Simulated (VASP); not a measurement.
A run of VASP 6.6.1 is set up as follows.

Contents of INCAR:

```
PREC = Accurate ; ENCUT = 600
EDIFF = 1E-6 ; ISMEAR = 0
SIGMA = 0.1 ; LREAL = False
LASPH = True ; NELM = 120
ALGO = Normal ; ISIF = 2
LWAVE = False ; LCHARG = False
GGA = PE ; NBANDS = 36
GGA_COMPAT = False
```

File KPOINTS:

```
Automatic mesh
0
Gamma
  6 6 4
```

POSCAR

```
CaZrN
1.0
    4.1696169600      0.0000000000      0.0000000000
   -2.0848084800      3.6109942100      0.0000000000
    0.0000000000      0.0000000000      6.6946347700
Ca Zr N
2 2 2
Direct
    0.6666666700      0.3333333300      0.7500000000
    0.3333333300      0.6666666700      0.2500000000
    0.0000000000      0.0000000000      0.5000000000
    0.0000000000      0.0000000000      0.0000000000
    0.6666666700      0.3333333300      0.2500000000
    0.3333333300      0.6666666700      0.7500000000
```

Potentials or basis: VASP PAW PBE potentials, release 64 (Ca_sv, Zr_sv, N).

Launch:

```sh
$ cat potpaw_PBE.64/Ca_sv/POTCAR potpaw_PBE.64/Zr_sv/POTCAR potpaw_PBE.64/N/POTCAR > POTCAR
$ mpirun -np 1 vasp_std > vasp.out
```

(1) Estimate the band gap on the k mesh.

(2) Estimate the pressure.

Results:

(1) zero (bands 27 and 28 overlap by 1.45 eV).

(2) -0.5 GPa.

Cost: the PBE single point behind this (6 atoms in its input) took 3.4 min on one MPI rank of Intel Xeon 8259CL. The host was shared with other jobs.
